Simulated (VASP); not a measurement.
# Si28SnH36 in VASP: further runs, part 2 of 2

VASP 6.6.1. Earlier steps stand in the parts before.

## 3. Relaxation of the atoms, PBEsol

File INCAR:

```
PREC = Accurate ; ENCUT = 520
EDIFF = 1E-6 ; ISMEAR = -1
SIGMA = 0.05 ; LREAL = Auto
LASPH = T ; NELM = 80
ALGO = Normal ; ISIF = 2
LWAVE = F ; LCHARG = F
GGA = PS ; IBRION = 2
NSW = 100 ; EDIFFG = -0.03
LUSENCCL = F
```

File KPOINTS:

```
regular mesh
0
Gamma
  1 1 1
```

File POSCAR:

```
Si28SnH36
1.0
   21.0000000000      0.0000000000      0.0000000000
    0.0000000000     21.0000000000      0.0000000000
    0.0000000000      0.0000000000     21.0000000000
Sn Si H
1 28 36
Direct
    0.4997260000      0.4997920000      0.5019370000
    0.3056120000      0.5660700000      0.5658200000
    0.5648610000      0.3071300000      0.5653420000
    0.5641170000      0.5632900000      0.3051990000
    0.5658730000      0.5650390000      0.5638250000
    0.3703980000      0.3709620000      0.4990820000
    0.3698440000      0.6292760000      0.4995270000
    0.6288680000      0.3696230000      0.4987590000
    0.6298190000      0.6295290000      0.4998220000
    0.4349910000      0.4344870000      0.3057270000
    0.4351920000      0.4343280000      0.5652900000
    0.4356530000      0.6947650000      0.5648320000
    0.6942530000      0.4354110000      0.5658370000
    0.3715260000      0.5004290000      0.3711220000
    0.3715440000      0.5007830000      0.6294240000
    0.6277200000      0.4993060000      0.3706120000
    0.6278970000      0.5004590000      0.6282990000
    0.4365100000      0.3053120000      0.4357570000
    0.4341230000      0.5650040000      0.4355310000
    0.4360270000      0.5643310000      0.6928490000
    0.6946730000      0.5648640000      0.4349800000
    0.4996990000      0.3712160000      0.3693430000
    0.4977330000      0.3710910000      0.6295760000
    0.5004900000      0.6277150000      0.3718890000
    0.5003510000      0.6286360000      0.6298140000
    0.3054460000      0.4361160000      0.4349300000
    0.5639950000      0.4358240000      0.4331330000
    0.5654030000      0.4357120000      0.6936280000
    0.5643110000      0.6943640000      0.4353050000
    0.2654910000      0.5245340000      0.5233350000
    0.2663470000      0.6051960000      0.6050930000
    0.5235360000      0.2667310000      0.5230480000
    0.6060330000      0.2645730000      0.6052470000
    0.5240860000      0.5226560000      0.2651140000
    0.6082300000      0.6051940000      0.2658730000
    0.3281120000      0.3289990000      0.5404430000
    0.3266560000      0.6687970000      0.4582270000
    0.6705000000      0.3306600000      0.4575200000
    0.6702670000      0.6688180000      0.5408130000
    0.3951370000      0.3955040000      0.2645080000
    0.4769870000      0.4767510000      0.2631250000
    0.3942390000      0.7361760000      0.6058510000
    0.4752650000      0.7356130000      0.5236750000
    0.7356400000      0.3947910000      0.6062920000
    0.7349150000      0.4764590000      0.5238980000
    0.3292380000      0.5403150000      0.3301810000
    0.3316130000      0.4591250000      0.6699020000
    0.6706600000      0.4583570000      0.3302170000
    0.6699070000      0.5415900000      0.6712040000
    0.3928460000      0.2632540000      0.3938650000
    0.4760450000      0.2653410000      0.4763870000
    0.3957760000      0.6044350000      0.7325210000
    0.4763390000      0.5251130000      0.7342920000
    0.7357270000      0.5233380000      0.4745800000
    0.7357130000      0.6067420000      0.3941360000
    0.5397600000      0.3278990000      0.3275840000
    0.4580870000      0.3286210000      0.6702510000
    0.4574930000      0.6701610000      0.3291890000
    0.5401090000      0.6715520000      0.6722050000
    0.2648100000      0.3948670000      0.3945210000
    0.2645730000      0.4764240000      0.4744530000
    0.5231120000      0.4765100000      0.7346370000
    0.6072320000      0.3940460000      0.7354910000
    0.5247920000      0.7364510000      0.4769590000
    0.6047970000      0.7345370000      0.3961990000
```

Potentials or basis: VASP PAW PBE potentials, release 64 (Sn_d, Si, H).

On the command line:

```console
$ cat potpaw_PBE.64/Sn_d/POTCAR potpaw_PBE.64/Si/POTCAR potpaw_PBE.64/H/POTCAR > POTCAR
$ mpirun -np 1 vasp_gam > vasp.out
```

Run time: 48 min. Hardware: 1 × NVIDIA H100 80GB with 1 thread of Intel Xeon Platinum 8481C at 2.70GHz (Sapphire Rapids), shared host; peak memory 5 GiB.

It converged, with:

```yaml
Free_energy: -277.9469 eV
Energy_gained_by_relaxing: 40.9 meV/atom
Ionic_steps: 34
Largest_force_after_relaxing: 0.027 eV/Å
Gap_between_the_frontier_levels: 3.35 eV
```

Forces on the atoms (eV/Å):
```
Sn   0.002  0.009 -0.025
Si   0.000  0.001 -0.013
Si  -0.011  0.000  0.008
Si   0.016  0.003 -0.012
Si   0.013  0.015 -0.003
Si   0.000  0.008 -0.007
Si   0.006 -0.014  0.009
Si  -0.017  0.006  0.015
Si  -0.019 -0.012 -0.001
Si   0.007 -0.014 -0.003
Si  -0.018 -0.006  0.003
Si  -0.002  0.002  0.002
Si   0.007  0.002  0.004
Si  -0.010 -0.010  0.021
Si   0.001  0.014 -0.002
Si  -0.010  0.013 -0.003
Si   0.004  0.006 -0.003
Si  -0.004 -0.011  0.000
Si   0.013  0.003  0.019
Si  -0.002  0.007  0.001
Si   0.001  0.002 -0.002
Si  -0.009 -0.001  0.003
Si   0.014 -0.004 -0.013
Si  -0.002 -0.001  0.004
Si  -0.015 -0.006 -0.001
Si  -0.003 -0.011 -0.005
Si  -0.012  0.015  0.003
Si   0.003 -0.008  0.005
Si   0.003  0.004 -0.001
H   -0.001  0.013  0.015
H    0.002 -0.001  0.001
H    0.013 -0.005  0.011
H    0.001  0.000  0.001
H    0.005  0.010 -0.003
H   -0.007 -0.008  0.006
H    0.014  0.009  0.009
H    0.011 -0.008 -0.007
H    0.005 -0.006 -0.019
H   -0.003 -0.002  0.013
H   -0.001 -0.005  0.000
H   -0.003 -0.004 -0.014
H    0.010 -0.005 -0.007
H   -0.011  0.004  0.016
H   -0.002 -0.001  0.000
H    0.009 -0.008  0.008
H    0.002  0.014 -0.003
H    0.007 -0.015 -0.005
H   -0.006 -0.008  0.005
H   -0.013  0.002 -0.010
H    0.004  0.005  0.001
H   -0.011 -0.001 -0.012
H    0.006 -0.005 -0.001
H   -0.012  0.012  0.003
H    0.012  0.006 -0.004
H   -0.004 -0.001  0.001
H    0.008  0.011  0.012
H   -0.011  0.009 -0.011
H   -0.008 -0.011  0.012
H    0.007 -0.011 -0.015
H    0.007  0.008  0.009
H   -0.001 -0.010 -0.015
H    0.005 -0.004  0.011
H   -0.001 -0.001 -0.001
H    0.012  0.003 -0.013
H   -0.002  0.000  0.001
```

The path:
```tsv
step	energy change (eV)	largest force (eV/Å)	pressure (GPa)
1	0.0000	2.6312	0.25
2	-0.9545	1.4840	0.19
3	-0.9897	1.1282	0.20
4	-1.3551	0.4345	0.20
5	-1.3927	0.5868	0.21
6	-1.6175	0.4156	0.19
7	-1.7119	0.8967	0.17
8	-1.8703	0.4380	0.14
9	-2.0461	0.7859	0.06
10	-2.1783	0.2974	0.03
11	-2.2251	0.3636	-0.01
12	-2.3155	0.2652	-0.04
13	-2.3592	0.4626	-0.09
14	-2.4434	0.2137	-0.10
15	-2.4739	0.2926	-0.11
16	-2.5183	0.1485	-0.10
17	-2.5256	0.2446	-0.09
18	-2.5558	0.1776	-0.08
19	-2.5674	0.3025	-0.06
20	-2.5910	0.2009	-0.05
21	-2.6054	0.1236	-0.03
22	-2.6135	0.0977	-0.03
23	-2.6166	0.1490	-0.02
24	-2.6240	0.0998	-0.02
25	-2.6336	0.1260	-0.01
26	-2.6419	0.0664	-0.01
27	-2.6454	0.1016	-0.01
28	-2.6508	0.0797	-0.01
29	-2.6522	0.0968	-0.01
30	-2.6546	0.0442	-0.01
31	-2.6549	0.0452	-0.01
32	-2.6561	0.0461	-0.01
33	-2.6563	0.0481	-0.01
34	-2.6574	0.0268	-0.01
```

Final structure:
```
CELL_PARAMETERS angstrom
21.00000 0.00000 0.00000
0.00000 21.00000 0.00000
0.00000 0.00000 21.00000
ATOMIC_POSITIONS crystal
Sn 0.49986 0.49987 0.49987
Si 0.30641 0.56964 0.56981
Si 0.56979 0.30637 0.56948
Si 0.56984 0.56980 0.30642
Si 0.57050 0.57057 0.57040
Si 0.36813 0.36839 0.49953
Si 0.36797 0.63162 0.50000
Si 0.63169 0.36844 0.50017
Si 0.63203 0.63127 0.49954
Si 0.43021 0.43038 0.30625
Si 0.42936 0.42921 0.57050
Si 0.42982 0.69376 0.56934
Si 0.69324 0.43051 0.56978
Si 0.36837 0.49990 0.36802
Si 0.36856 0.50024 0.63159
Si 0.63162 0.49996 0.36811
Si 0.63127 0.49981 0.63181
Si 0.43003 0.30648 0.43002
Si 0.42926 0.57068 0.42917
Si 0.43050 0.57003 0.69317
Si 0.69372 0.56947 0.42977
Si 0.49963 0.36827 0.36809
Si 0.50019 0.36811 0.63154
Si 0.50036 0.63170 0.36833
Si 0.49975 0.63211 0.63111
Si 0.30639 0.43049 0.42998
Si 0.57056 0.42919 0.42919
Si 0.56956 0.43005 0.69352
Si 0.56997 0.69335 0.43035
H 0.25396 0.53524 0.53565
H 0.27604 0.61557 0.61570
H 0.53538 0.25417 0.53498
H 0.61560 0.27576 0.61531
H 0.53573 0.53578 0.25372
H 0.61591 0.61578 0.27631
H 0.32384 0.32442 0.53503
H 0.32372 0.67543 0.46427
H 0.67594 0.32460 0.46462
H 0.67612 0.67519 0.53527
H 0.38428 0.38463 0.27570
H 0.46463 0.46466 0.25397
H 0.38391 0.72399 0.61539
H 0.46374 0.74628 0.53482
H 0.72396 0.38469 0.61554
H 0.74540 0.46510 0.53545
H 0.32431 0.53561 0.32407
H 0.32456 0.46482 0.67587
H 0.67547 0.46417 0.32396
H 0.67534 0.53562 0.67577
H 0.38408 0.27603 0.38419
H 0.46428 0.25405 0.46435
H 0.38443 0.61579 0.72356
H 0.46506 0.53595 0.74556
H 0.74631 0.53523 0.46377
H 0.72389 0.61543 0.38377
H 0.53517 0.32418 0.32395
H 0.46460 0.32397 0.67558
H 0.46488 0.67591 0.32425
H 0.53542 0.67621 0.67515
H 0.27590 0.38460 0.38408
H 0.25402 0.46480 0.46434
H 0.53520 0.46396 0.74609
H 0.61565 0.38421 0.72371
H 0.53570 0.74556 0.46499
H 0.61571 0.72400 0.38445
```

Levels at points of the mesh, in eV from the valence-band top:
| k point | band 77 | band 78 | band 79 | band 80 | band 81 | band 82 | band 83 | band 84 | band 85 | band 86 |
| --- | --- | --- | --- | --- | --- | --- | --- | --- | --- | --- |
| (0.00, 0.00, 0.00) | -0.40 | -0.40 | 0.00 | 0.00 | 0.00 | 3.35 | 3.72 | 3.72 | 3.72 | 3.73 |

Caveat: the PAW data sets were made with another functional, which shifts forces and pressure a little; spin-orbit coupling is left out, which moves the levels of the heavy elements.
